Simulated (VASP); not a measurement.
# CuNiF4 (F-43m) in VASP: single point with PBE

Aim: the single point of CuNiF4 with PBE.

Program: VASP 6.6.1. These are calculated values, not measurements. Logs are shortened: lines on timing, memory, paths and dates and some standing lists are left out, and cuts for length are marked.

### 1 The cell of the first run

Symmetry: F-43m, No. 216, cubic system. The conventional cell has a = 6.260 Å, b = 6.260 Å, c = 6.260 Å, α = 90.00°, β = 90.00°, γ = 90.00°. Within 3.4 Å of Cu (site symmetry -43m) lie 12 F at 2.60 Å and 4 Ni at 2.71 Å. Within 3.4 Å of Ni (site symmetry -43m) lie 12 F at 2.60 Å and 4 Cu at 2.71 Å. F (site symmetry 3m) has 6 F at 2.21 Å and 3 Ni at 2.60 Å and 3 Cu at 2.60 Å within 2.9 Å.

### 2 Single point, PBE, collinear spin, ferromagnetic start

The input, INCAR:

```
  PREC = Accurate
  ENCUT = 800
  EDIFF = 1E-6
  ISMEAR = 0
  SIGMA = 0.1
  LREAL = F
  LASPH = T
  NELM = 300
  ALGO = All
  ISIF = 2
  LWAVE = F
  LCHARG = T
  ISPIN = 2
  MAGMOM = 1 2 0 0 0 0
  LORBIT = 11
  LMAXMIX = 4
  GGA = PE
  LVHAR = T
  NBANDS = 38
  GGA_COMPAT = F
  ISEARCH = 1
  KPAR = 4
```

The input, KPOINTS:

```
Automatic mesh
0
Gamma
  6 6 6
```

The input, POSCAR:

```
CuNiF4
1.0
    0.0000000000      3.1301369451      3.1301369451
    3.1301369451      0.0000000000      3.1301369451
    3.1301369451      3.1301369451      0.0000000000
Cu Ni F
1 1 4
Direct
    0.0000000000      0.0000000000      0.0000000000
    0.7500000000      0.7500000000      0.7500000000
    0.3750000000      0.8750000000      0.3750000000
    0.3750000000      0.3750000000      0.8750000000
    0.3750000000      0.3750000000      0.3750000000
    0.8750000000      0.3750000000      0.3750000000
```

Potentials or basis: VASP PAW PBE potentials, release 64 (Cu, Ni, F).

Started as:

```console
$ cat potpaw_PBE.64/Cu/POTCAR potpaw_PBE.64/Ni/POTCAR potpaw_PBE.64/F/POTCAR > POTCAR
$ mpirun -np 4 vasp_std > vasp.out
```

OUTCAR:

```text
PREC = Accurate
   ENCUT = 800
   EDIFF = 1E-6
   ISMEAR = 0
   LREAL = F
   LASPH = T
   NELM = 300
   ISIF = 2
   ISPIN = 2
   LORBIT = 11
   GGA = PE

 ion  position               nearest neighbor table
   1  0.000  0.000  0.000-   2 2.71   2 2.71   2 2.71   2 2.71
   2  0.750  0.750  0.750-   1 2.71   1 2.71   1 2.71   1 2.71
   3  0.375  0.875  0.375-
   4  0.375  0.375  0.875-
   5  0.375  0.375  0.375-
   6  0.875  0.375  0.375-

  LATTYP: Found a face centered cubic cell.
 ALAT       =     6.2602738902

  Lattice vectors:

 A1 = (   0.0000000000,   3.1301369451,   3.1301369451)
 A2 = (   3.1301369451,   0.0000000000,   3.1301369451)
 A3 = (   3.1301369451,   3.1301369451,   0.0000000000)

Analysis of symmetry for initial positions (statically):
=====================================================================
 Subroutine PRICEL returns:
 Original cell was already a primitive cell.

 Routine SETGRP: Setting up the symmetry group for a
 face centered cubic supercell.

 Subroutine GETGRP returns: Found 24 space group operations
 (whereof 24 operations were pure point group operations)
 out of a pool of 48 trial point group operations.

The static configuration has the point symmetry T_d .

Analysis of symmetry for dynamics (positions and initial velocities):
=====================================================================
 Subroutine PRICEL returns:
 Original cell was already a primitive cell.

 Routine SETGRP: Setting up the symmetry group for a
 face centered cubic supercell.

 Subroutine GETGRP returns: Found 24 space group operations
 (whereof 24 operations were pure point group operations)
 out of a pool of 48 trial point group operations.

The dynamic configuration has the point symmetry T_d .

Analysis of structural, dynamic, and magnetic symmetry:
=====================================================================
 Subroutine PRICEL returns:
 Original cell was already a primitive cell.

 Routine SETGRP: Setting up the symmetry group for a
 face centered cubic supercell.

 Subroutine GETGRP returns: Found 24 space group operations
 (whereof 24 operations were pure point group operations)
 out of a pool of 48 trial point group operations.

The overall configuration has the point symmetry T_d .

 Subroutine INISYM returns: Found 24 space group operations
 (whereof 24 operations are pure point group operations),
 and found     1 'primitive' translations

----------------------------------------------------------------------------------------

                                     Primitive cell

  volume of cell :      61.3366

  direct lattice vectors                    reciprocal lattice vectors
     0.000000000  3.130136945  3.130136945    -0.159737420  0.159737420  0.159737420
     3.130136945  0.000000000  3.130136945     0.159737420 -0.159737420  0.159737420
     3.130136945  3.130136945  0.000000000     0.159737420  0.159737420 -0.159737420

  length of vectors
     4.426682120  4.426682120  4.426682120     0.276673327  0.276673327  0.276673327

  position of ions in fractional coordinates (direct lattice)
     0.000000000  0.000000000  0.000000000
     0.750000000  0.750000000  0.750000000
     0.375000000  0.875000000  0.375000000
     0.375000000  0.375000000  0.875000000
     0.375000000  0.375000000  0.375000000
     0.875000000  0.375000000  0.375000000

  ion indices of the primitive-cell ions
   primitive index   ion index
                 1           1
                 2           2
                 3           3
                 4           4
                 5           5
                 6           6

----------------------------------------------------------------------------------------

 KPOINTS: Automatic mesh

Automatic generation of k-mesh.
 Grid dimensions read from file:
 generate k-points for:    6    6    6

 Generating k-lattice:

  Cartesian coordinates                     Fractional coordinates (reciprocal lattice)
    -0.026622903  0.026622903  0.026622903     0.166666667  0.000000000  0.000000000
     0.026622903 -0.026622903  0.026622903     0.000000000  0.166666667  0.000000000
     0.026622903  0.026622903 -0.026622903     0.000000000  0.000000000  0.166666667

  Length of vectors
     0.046112221  0.046112221  0.046112221

  Shift w.r.t. Gamma in fractional coordinates (k-lattice)
     0.000000000  0.000000000  0.000000000

 Subroutine IBZKPT returns following result:
 ===========================================

 Found     16 irreducible k-points:

 Following reciprocal coordinates:
            Coordinates               Weight
  0.000000  0.000000  0.000000      1.000000
  0.166667  0.000000  0.000000      8.000000
  0.333333  0.000000  0.000000      8.000000
  0.500000  0.000000  0.000000      4.000000
  0.166667  0.166667  0.000000      6.000000
  0.333333  0.166667  0.000000     24.000000
[... 8 lines left out ...]
 -0.333333  0.333333  0.166667     24.000000
 -0.333333  0.500000  0.166667     12.000000
   k-points           NKPTS =     16   k-points in BZ     NKDIM =     16   number of bands    NBANDS=     38
   number of dos      NEDOS =    301   number of ions     NIONS =      6
   total plane-waves  NPLWV =  74088
   dimension x,y,z NGX =    42 NGY =   42 NGZ =   42
   dimension x,y,z NGXF=    84 NGYF=   84 NGZF=   84
   ions per type =               1   1   4
   NGX,Y,Z   is equivalent  to a cutoff of  15.77, 15.77, 15.77 a.u.
   NGXF,Y,Z  is equivalent  to a cutoff of  31.55, 31.55, 31.55 a.u.
 SYSTEM =  unknown system
   PREC   = accura    normal or accurate (medium, high low for compatibility)
   ISTART =      0    job   : 0-new  1-cont  2-samecut
   ICHARG =      2    charge: 1-file 2-atom 10-const
   ISPIN  =      2    spin polarized calculation?
   LNONCOLLINEAR =      F non collinear calculations
   LSORBIT =      F    spin-orbit coupling
   LASPH  =      T    aspherical Exc in radial PAW
   ENCUT  =  800.0 eV  58.80 Ry    7.67 a.u.  10.21 10.21 10.21*2*pi/ulx,y,z
   NELM   =    300;   NELMIN=  2; NELMDL= -5     # of ELM steps
   EDIFF  = 0.1E-05   stopping-criterion for ELM
   LREAL  =      F    real-space projection
   EDIFFG = 0.1E-04   stopping-criterion for IOM
   NSW    =      0    number of steps for IOM
   IBRION =     -1    ionic relax: 0-MD 1-quasi-New 2-CG
   NFREE  =      0    steps in history (QN), initial steepest desc. (CG)
   ISIF   =      2    stress and relaxation
   ISYM   =      2    0-nonsym 1-usesym 2-fastsym
   POTIM  = 0.5000    time-step for ionic-motion
   TEBEG  =    0.0;   TEEND  =   0.0 temperature during run
   PSTRESS=    0.0 pullay stress
   NELECT =      49.0000    total number of electrons
   NUPDOWN=      -1.0000    fix difference up-down
   EMIN   =  10.00;   EMAX   =-10.00  energy-range for DOS
   EFERMI =   0.00;   METHOD = LEGACY
   ISMEAR =     0;   SIGMA  =   0.10  broadening in eV -4-tet -1-fermi 0-gaus
   EFERMI_NEDOS =   21; number of points for ismear=-14 and -15
   IALGO  =     58    algorithm
   IMIX   =      4    mixing-type and parameters
     AMIX     =   0.40;   BMIX     =  1.00
     AMIX_MAG =   1.60;   BMIX_MAG =  1.00
  volume/ion in A,a.u.               =      10.22        68.99
  Fermi-wavevector in a.u.,A,eV,Ry     =   1.519032  2.870554 31.394865  2.307457
  Thomas-Fermi vector in A             =   2.628072
   LORBIT       =     11    0 simple, 1 ext, 2 COOP (PROOUT), +10 PAW based schemes
   GGA     = PE    functional components
   LHFCALC =     F    Hartree Fock is set to
   AEXX    =    0.0000 exact exchange contribution
   IVDW    =     0    specifies the selected vdW correction
   LEPSILON=     F    determine dielectric tensor
   LRPA    =     F    only Hartree local field effects (RPA)
 spin polarized calculation
 Gauss-broadening in eV      SIGMA  =   0.10
  energy-cutoff  :      800.00
  volume of cell :       61.34
 maximum number of plane-waves:      3173
 NGX is ok and might be reduce to    42

 number of electron      49.0000014 magnetization       3.0884531

 Free energy of the ion-electron system (eV)
  ---------------------------------------------------
  ext. energy  EPLUGINS =         0.00000000
  ---------------------------------------------------
  free energy    TOTEN  =       -16.35732244 eV

  energy without entropy =      -16.32057486  energy(sigma->0) =      -16.33894865

 E-fermi :   2.8193     XC(G=0): -11.4062

 val. band max:        2.8065195475   @ k =   0.5000   0.0000   0.0000
 cond. band min:       2.8262034495   @ k =  -0.3333   0.3333   0.0000
 fundamental gap:      0.0196839021
 Fermi energy:         2.8193368434

 spin component 1

 k-point     1 :       0.0000    0.0000    0.0000
  band No.  band energies     occupation
      1     -20.6511      1.00000
      2     -18.4423      1.00000
      3     -18.4423      1.00000
      4     -18.4423      1.00000
      5      -3.8955      1.00000
      6      -2.5798      1.00000
[... 613 lines left out ...]
     35      21.6305      0.00000
     36      21.6813      0.00000
 Fermi energy:         2.8193368434

 spin component 2

 k-point     1 :       0.0000    0.0000    0.0000
  band No.  band energies     occupation
      1     -19.9875      1.00000
      2     -17.7027      1.00000
      3     -17.7027      1.00000
      4     -17.7027      1.00000
      5      -2.9858      1.00000
      6      -2.1259      1.00000
[... 613 lines left out ...]
     35      21.7667      0.00000
     36      21.7694      0.00000
 [bands above 36 left out]

------------------------ aborting loop because EDIFF is reached ----------------------------------------

  FORCE on cell =-STRESS in cart. coord.  units (eV):
  Direction    XX          YY          ZZ          XY          YZ          ZX
  --------------------------------------------------------------------------------------
  -------------------------------------------------------------------------------------
  Total        2.7764867      2.7764867      2.7764867     -0.0000000     -0.0000000      0.0000000
  in kB       72.5247382     72.5247382     72.5247382     -0.0000000     -0.0000000      0.0000000
  external PRESSURE =      72.5247382 kB  Pullay stress =       0.0000000 kB

 VOLUME and BASIS-vectors are now :
 -----------------------------------------------------------------------------
  energy-cutoff  :      800.00
  volume of cell :       61.34
      direct lattice vectors                 reciprocal lattice vectors
     0.000000000  3.130136945  3.130136945    -0.159737420  0.159737420  0.159737420
     3.130136945  0.000000000  3.130136945     0.159737420 -0.159737420  0.159737420
     3.130136945  3.130136945  0.000000000     0.159737420  0.159737420 -0.159737420

 POSITION                                       TOTAL-FORCE (eV/Angst)
 -----------------------------------------------------------------------------------
      0.00000      0.00000      0.00000         0.000000      0.000000      0.000000
      4.69521      4.69521      4.69521         0.000000      0.000000      0.000000
      3.91267      2.34760      3.91267        -0.044126      0.044126     -0.044126
      3.91267      3.91267      2.34760        -0.044126     -0.044126      0.044126
      2.34760      2.34760      2.34760         0.044126      0.044126      0.044126
      2.34760      3.91267      3.91267         0.044126     -0.044126     -0.044126
 -----------------------------------------------------------------------------------
    total drift:                                0.000000      0.000000     -0.000000

  FREE ENERGIE OF THE ION-ELECTRON SYSTEM (eV)
  ---------------------------------------------------
  free  energy   TOTEN  =       -16.3573224365 eV

  energy  without entropy=      -16.3205786146  energy(sigma->0) =      -16.33895053

 total charge

# of ion       s       p       d       tot
------------------------------------------
    1        0.194   0.117   9.317   9.628
    2        0.216   0.141   8.181   8.538
    3        1.760   4.195   0.000   5.956
    4        1.760   4.195   0.000   5.956
    5        1.760   4.195   0.000   5.956
    6        1.760   4.195   0.000   5.956
--------------------------------------------------
tot          7.451  17.039  17.499  41.989

 magnetization (x)

# of ion       s       p       d       tot
------------------------------------------
    1       -0.014  -0.006   0.159   0.139
    2       -0.000  -0.003   1.380   1.377
    3        0.001   0.377   0.000   0.378
    4        0.001   0.377   0.000   0.378
    5        0.001   0.377   0.000   0.378
    6        0.001   0.377   0.000   0.378
--------------------------------------------------
tot         -0.009   1.500   1.539   3.029
```

Run time: 5 min. Hardware: 4 MPI ranks of Intel Xeon Platinum 8488C (Sapphire Rapids), shared host; peak memory 0.49 GiB.

Results:

```yaml
Free_energy: -16.3573 eV
Pressure: 7.3 GPa
Net_moment: 3.09 μB per cell
Site_moments: Cu +0.14; Ni +1.38; F +0.38 μB
Valence_electrons_inside_the_program's_atomic_spheres: Cu 9.63; Ni 8.54; F 5.96
```

Caveat: the cell stands under pressure; semilocal functionals often make such compounds metallic where correlation or magnetic order opens a gap, which also shifts bond lengths.
